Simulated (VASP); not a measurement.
# SiGe2S (P1) in VASP: single point with PBE

Aim: the single point of SiGe2S with PBE.

All numbers are computed with VASP 6.6.1; they aren't measurements. Logs are shortened: lines on timing, memory, paths and dates and some standing lists are left out, and cuts for length are marked.

### Step 1. The cell of the first run

The typed cell holds 8 atoms: a = 3.911 Å, b = 6.704 Å, c = 7.033 Å, α = 108.68°, β = 90.01°, γ = 89.99°.

### Step 2. Single point, PBE

Contents of INCAR:

```
SYSTEM = SiGe2S
PREC = Accurate
ENCUT = 520
EDIFF = 1E-6
ISMEAR = 0
SIGMA = 0.1
LREAL = .False.
LASPH = .True.
NELM = 100
ALGO = Normal
ISIF = 2
LWAVE = .False.
LCHARG = .False.
GGA = PE
NBANDS = 48
```

Contents of KPOINTS:

```
regular mesh
0
Gamma
  4 4 4
  0 0 0
```

Contents of POSCAR:

```
SiGe2S
1.0
    3.9090475052     -0.0268208469     -0.1065872030
    0.0163564836      6.6106464099     -1.1157188248
    0.1806971484     -1.1128860604      6.9420335856
Si Ge S
2 4 2
Direct
    0.7502635327      0.9063303168      0.5403660992
    0.2503904697      0.4097941828      0.5406852010
    0.7497519539      0.1411996817      0.2297454818
    0.2492196857      0.6382831416      0.2337526468
    0.7505073668      0.2889350201      0.6804478958
    0.2503653664      0.7919729407      0.6858664078
    0.7496715381      0.4107489015      0.0433578916
    0.2498300870      0.9127358150      0.0457783759
```

Potentials or basis: VASP PAW PBE potentials, release 64 (Si, Ge_d, S).

On the command line:

```sh
> cat potpaw_PBE.64/Si/POTCAR potpaw_PBE.64/Ge_d/POTCAR potpaw_PBE.64/S/POTCAR > POTCAR
> mpirun -np 1 vasp_std > vasp.out
```

OUTCAR:

```text
SYSTEM = SiGe2S
   PREC = Accurate
   ENCUT = 520
   EDIFF = 1E-6
   ISMEAR = 0
   LREAL = .False.
   LASPH = .True.
   NELM = 100
   ISIF = 2
   GGA = PE

 ion  position               nearest neighbor table
   1  0.750  0.906  0.540-   5 2.44   6 2.44   6 2.44   4 3.03
   2  0.250  0.410  0.541-   6 2.44   5 2.44   5 2.44   4 3.02
   3  0.750  0.141  0.230-   7 2.55   8 2.56   8 2.56
   4  0.249  0.638  0.234-   7 2.57   7 2.58   8 2.59   2 3.02   1 3.03
   5  0.751  0.289  0.680-   7 2.42   1 2.44   2 2.44   2 2.44
   6  0.250  0.792  0.686-   8 2.40   2 2.44   1 2.44   1 2.44
   7  0.750  0.411  0.043-   5 2.42   3 2.55   4 2.57   4 2.58
   8  0.250  0.913  0.046-   6 2.40   3 2.56   3 2.56   4 2.59

  LATTYP: Found a triclinic cell.
 ALAT       =     6.7041585592
 B/A-ratio  =     1.1952466642
 C/A-ratio  =     0.5833084530
 COS(alpha) =     0.0000582979
 COS(beta)  =     0.0002119402
 COS(gamma) =     0.5555798641

  Lattice vectors:

 A1 = (   0.0163564836,   6.6106464099,  -1.1157188248)
 A2 = (   0.1970536320,   5.4977603495,   5.8263147608)
 A3 = (   3.9090475052,  -0.0268208469,  -0.1065872030)

Analysis of symmetry for initial positions (statically):
=====================================================================
 Subroutine PRICEL returns:
 Original cell was already a primitive cell.

 Routine SETGRP: Setting up the symmetry group for a
 triclinic supercell.

 Subroutine GETGRP returns: Found  1 space group operations
 (whereof  1 operations were pure point group operations)
 out of a pool of  2 trial point group operations.

The static configuration has the point symmetry C_1 .

Analysis of symmetry for dynamics (positions and initial velocities):
=====================================================================
 Subroutine PRICEL returns:
 Original cell was already a primitive cell.

 Routine SETGRP: Setting up the symmetry group for a
 triclinic supercell.

 Subroutine GETGRP returns: Found  1 space group operations
 (whereof  1 operations were pure point group operations)
 out of a pool of  2 trial point group operations.

The dynamic configuration has the point symmetry C_1 .

 Subroutine INISYM returns: Found  1 space group operations
 (whereof  1 operations are pure point group operations),
 and found     1 'primitive' translations

----------------------------------------------------------------------------------------

                                     Primitive cell

  volume of cell :     174.6754

  direct lattice vectors                    reciprocal lattice vectors
     3.909047505 -0.026820847 -0.106587203     0.255615108 -0.001804230 -0.006942753
     0.016356484  6.610646410 -1.115718825     0.001745012  0.155465538  0.024877453
     0.180697148 -1.112886060  6.942033586     0.004205143  0.024958612  0.147941698

  length of vectors
     3.910592358  6.704158559  7.032993470     0.255715742  0.157453060  0.150091177

  position of ions in fractional coordinates (direct lattice)
     0.750263533  0.906330317  0.540366099
     0.250390470  0.409794183  0.540685201
     0.749751954  0.141199682  0.229745482
     0.249219686  0.638283142  0.233752647
     0.750507367  0.288935020  0.680447896
     0.250365366  0.791972941  0.685866408
     0.749671538  0.410748901  0.043357892
     0.249830087  0.912735815  0.045778376

  ion indices of the primitive-cell ions
   primitive index   ion index
                 1           1
                 2           2
                 3           3
                 4           4
                 5           5
                 6           6
                 7           7
                 8           8

----------------------------------------------------------------------------------------

 KPOINTS: regular mesh

Automatic generation of k-mesh.
 Grid dimensions read from file:
 generate k-points for:    4    4    4

 Generating k-lattice:

  Cartesian coordinates                     Fractional coordinates (reciprocal lattice)
     0.063903777 -0.000451057 -0.001735688     0.250000000 -0.000000000  0.000000000
     0.000436253  0.038866384  0.006219363    -0.000000000  0.250000000  0.000000000
     0.001051286  0.006239653  0.036985424     0.000000000 -0.000000000  0.250000000

  Length of vectors
     0.063928935  0.039363265  0.037522794

  Shift w.r.t. Gamma in fractional coordinates (k-lattice)
     0.000000000  0.000000000  0.000000000

 Subroutine IBZKPT returns following result:
 ===========================================

 Found     36 irreducible k-points:

 Following reciprocal coordinates:
            Coordinates               Weight
  0.000000  0.000000  0.000000      1.000000
  0.250000 -0.000000 -0.000000      2.000000
  0.500000 -0.000000 -0.000000      1.000000
  0.000000  0.250000  0.000000      2.000000
  0.250000  0.250000 -0.000000      2.000000
  0.500000  0.250000  0.000000      2.000000
[... 16 lines left out ...]
  0.000000 -0.250000  0.250000      2.000000
  0.250000 -0.250000  0.250000      2.000000
 [... further k-points ...]
   k-points           NKPTS =     36   k-points in BZ     NKDIM =     36   number of bands    NBANDS=     48
   number of dos      NEDOS =    301   number of ions     NIONS =      8
   total plane-waves  NPLWV =  81000
   dimension x,y,z NGX =    30 NGY =   50 NGZ =   54
   dimension x,y,z NGXF=    60 NGYF=  100 NGZF=  108
   ions per type =               2   4   2
   NGX,Y,Z   is equivalent  to a cutoff of  12.75, 12.40, 12.76 a.u.
   NGXF,Y,Z  is equivalent  to a cutoff of  25.51, 24.80, 25.53 a.u.
 SYSTEM =  SiGe2S
   PREC   = accura    normal or accurate (medium, high low for compatibility)
   ISTART =      0    job   : 0-new  1-cont  2-samecut
   ICHARG =      2    charge: 1-file 2-atom 10-const
   ISPIN  =      1    spin polarized calculation?
   LNONCOLLINEAR =      F non collinear calculations
   LSORBIT =      F    spin-orbit coupling
   LASPH  =      T    aspherical Exc in radial PAW
   ENCUT  =  520.0 eV  38.22 Ry    6.18 a.u.   7.27 12.47 13.08*2*pi/ulx,y,z
   NELM   =    100;   NELMIN=  2; NELMDL= -5     # of ELM steps
   EDIFF  = 0.1E-05   stopping-criterion for ELM
   LREAL  =      F    real-space projection
   EDIFFG = 0.1E-04   stopping-criterion for IOM
   NSW    =      0    number of steps for IOM
   IBRION =     -1    ionic relax: 0-MD 1-quasi-New 2-CG
   NFREE  =      0    steps in history (QN), initial steepest desc. (CG)
   ISIF   =      2    stress and relaxation
   ISYM   =      2    0-nonsym 1-usesym 2-fastsym
   POTIM  = 0.5000    time-step for ionic-motion
   TEBEG  =    0.0;   TEEND  =   0.0 temperature during run
   PSTRESS=    0.0 pullay stress
   NELECT =      76.0000    total number of electrons
   NUPDOWN=      -1.0000    fix difference up-down
   EMIN   =  10.00;   EMAX   =-10.00  energy-range for DOS
   EFERMI =   0.00;   METHOD = LEGACY
   ISMEAR =     0;   SIGMA  =   0.10  broadening in eV -4-tet -1-fermi 0-gaus
   EFERMI_NEDOS =   21; number of points for ismear=-14 and -15
   IALGO  =     38    algorithm
   IMIX   =      4    mixing-type and parameters
     AMIX     =   0.40;   BMIX     =  1.00
     AMIX_MAG =   1.60;   BMIX_MAG =  1.00
  volume/ion in A,a.u.               =      21.83       147.35
  Fermi-wavevector in a.u.,A,eV,Ry     =   1.240515  2.344234 20.937711  1.538878
  Thomas-Fermi vector in A             =   2.374953
   LORBIT       =      0    0 simple, 1 ext, 2 COOP (PROOUT), +10 PAW based schemes
   GGA     = PE    functional components
   LHFCALC =     F    Hartree Fock is set to
   AEXX    =    0.0000 exact exchange contribution
   IVDW    =     0    specifies the selected vdW correction
   LEPSILON=     F    determine dielectric tensor
   LRPA    =     F    only Hartree local field effects (RPA)
 non-spin polarized calculation
 Gauss-broadening in eV      SIGMA  =   0.10
  energy-cutoff  :      520.00
  volume of cell :      174.68
 maximum number of plane-waves:      4729
 NGX is ok and might be reduce to    30
   NGX = 15   NGY = 25   NGZ = 27

 number of electron      76.0000020 magnetization

 Free energy of the ion-electron system (eV)
  ---------------------------------------------------
  ext. energy  EPLUGINS =         0.00000000
  ---------------------------------------------------
  free energy    TOTEN  =       -36.48498115 eV

  energy without entropy =      -36.48489992  energy(sigma->0) =      -36.48494054

 E-fermi :   5.0047     XC(G=0):  -9.7092

 val. band max:        4.7924231635   @ k =  -0.0000   0.2500   0.5000
 cond. band min:       5.1844419526   @ k =   0.0000   0.0000   0.0000
 fundamental gap:      0.3920187891
 Fermi energy:         5.0046652159

 k-point     1 :       0.0000    0.0000    0.0000
  band No.  band energies     occupation
      1     -19.9035      2.00000
      2     -19.8985      2.00000
      3     -19.8904      2.00000
      4     -19.8875      2.00000
      5     -19.8853      2.00000
      6     -19.8848      2.00000
[... 40 lines left out ...]
     47       8.3602      0.00000
     48       8.4230      0.00000

 k-point     2 :       0.2500   -0.0000   -0.0000
  band No.  band energies     occupation
      1     -19.9012      2.00000
      2     -19.8997      2.00000
      3     -19.8886      2.00000
      4     -19.8864      2.00000
      5     -19.8859      2.00000
      6     -19.8846      2.00000
[... 40 lines left out ...]
     47       9.7752      0.00000
     48       9.8190      0.00000

 k-point     3 :       0.5000   -0.0000   -0.0000
  band No.  band energies     occupation
      1     -19.9020      2.00000
      2     -19.8983      2.00000
      3     -19.8879      2.00000
      4     -19.8868      2.00000
      5     -19.8864      2.00000
      6     -19.8843      2.00000
[... 40 lines left out ...]
     47       9.8306      0.00000
     48       9.8595      0.00000

 k-point     4 :       0.0000    0.2500    0.0000
  band No.  band energies     occupation
      1     -19.9033      2.00000
      2     -19.8980      2.00000
      3     -19.8901      2.00000
      4     -19.8874      2.00000
      5     -19.8855      2.00000
      6     -19.8846      2.00000
[... 958 lines left out ...]
     47       9.5093      0.00000
     48       9.5920      0.00000

 k-point    23 :       0.0000   -0.2500    0.2500
  band No.  band energies     occupation
      1     -19.9033      2.00000
      2     -19.8980      2.00000
      3     -19.8901      2.00000
      4     -19.8875      2.00000
      5     -19.8854      2.00000
      6     -19.8846      2.00000
[... 40 lines left out ...]
     47       9.0486      0.00000
     48       9.0523      0.00000

 k-point    24 :       0.2500   -0.2500    0.2500
  band No.  band energies     occupation
      1     -19.9015      2.00000
      2     -19.8999      2.00000
      3     -19.8881      2.00000
      4     -19.8867      2.00000
      5     -19.8857      2.00000
      6     -19.8850      2.00000
[... 40 lines left out ...]
     47       9.5101      0.00000
     48      10.0552      0.00000

 [... further k-points ...]
[... 5 lines left out ...]
  --------------------------------------------------------------------------------------
  -------------------------------------------------------------------------------------
  Total       -0.0000762      0.0874002     -0.0456043     -0.0099799     -0.0770172     -0.0025839
  in kB       -0.0006992      0.8016625     -0.4182974     -0.0915387     -0.7064261     -0.0237004
  external PRESSURE =       0.1275553 kB  Pullay stress =       0.0000000 kB

 VOLUME and BASIS-vectors are now :
 -----------------------------------------------------------------------------
  energy-cutoff  :      520.00
  volume of cell :      174.68
      direct lattice vectors                 reciprocal lattice vectors
     3.909047505 -0.026820847 -0.106587203     0.255615108 -0.001804230 -0.006942753
     0.016356484  6.610646410 -1.115718825     0.001745012  0.155465538  0.024877453
     0.180697148 -1.112886060  6.942033586     0.004205143  0.024958612  0.147941698

 POSITION                                       TOTAL-FORCE (eV/Angst)
 -----------------------------------------------------------------------------------
      3.04528      5.36994      2.66006         0.001486      0.008108      0.020064
      1.08319      2.10057      3.26955         0.000161      0.000993      0.012202
      2.97464      0.65763      1.35745        -0.000071      0.013745      0.012666
      1.02689      3.95264      0.88401         0.001104     -0.008391      0.006432
      3.06145      1.13266      4.32133        -0.001669      0.007698      0.001841
      1.11558      4.46545      3.85100        -0.001742     -0.005373     -0.007481
      2.94505      2.64696     -0.23719         0.000412     -0.007397     -0.015383
      0.99980      5.97613     -0.72719         0.000321     -0.009382     -0.030341
 -----------------------------------------------------------------------------------
    total drift:                                0.000014      0.001182     -0.000099

  FREE ENERGIE OF THE ION-ELECTRON SYSTEM (eV)
  ---------------------------------------------------
  free  energy   TOTEN  =       -36.4849811521 eV

  energy  without entropy=      -36.4848999245  energy(sigma->0) =      -36.48494054
```

Run time: 8.3 min. Hardware: 1 thread of Intel Xeon 8259CL, shared host; peak memory 0.42 GiB.

Results:

| Quantity | Value |
| --- | --- |
| Free energy | -36.4850 eV |
| Pressure | 0.0 GPa |
| Largest force | 0.032 eV/Å |
| Band gap on the k mesh | 0.39 eV |

Forces in eV/Å, atoms in the order of the input:
```
Si   0.001  0.008  0.020
Si   0.000  0.001  0.012
Ge   0.000  0.014  0.013
Ge   0.001 -0.008  0.006
Ge  -0.002  0.008  0.002
Ge  -0.002 -0.005 -0.007
S    0.000 -0.007 -0.015
S    0.000 -0.009 -0.030
```

Levels at points of the mesh, in eV from the valence-band top:
```tsv
k point	band 34	band 35	band 36	band 37	band 38	band 39	band 40	band 41	band 42	band 43
(0.00, 0.00, 0.00)	-1.44	-1.30	-0.87	-0.32	-0.22	0.39	1.06	2.22	2.35	2.62
(0.50, 0.00, 0.00)	-3.25	-1.78	-1.71	-0.38	-0.33	1.15	1.17	2.74	2.75	3.74
(0.00, 0.50, 0.00)	-1.98	-1.03	-1.02	-0.25	-0.23	1.13	1.17	2.15	2.17	2.81
(0.50, 0.50, 0.00)	-2.63	-1.83	-1.83	-1.09	-1.06	1.14	1.15	1.76	1.82	3.47
(0.00, 0.00, 0.50)	-1.94	-1.13	-0.26	-0.10	-0.01	1.08	1.57	1.70	2.48	2.54
(0.50, 0.00, 0.50)	-2.99	-2.55	-2.53	-1.04	-1.00	1.04	1.11	2.87	2.88	4.07
(0.00, 0.50, 0.50)	-2.63	-1.19	-1.18	-0.72	-0.68	1.91	1.91	2.14	2.21	3.05
(0.50, 0.50, 0.50)	-3.20	-1.35	-1.33	-0.87	-0.85	0.46	0.49	2.30	2.31	2.41
```

Caveat: semilocal functionals underestimate gaps, and a narrow one can read as zero. A k mesh can miss the band edges.
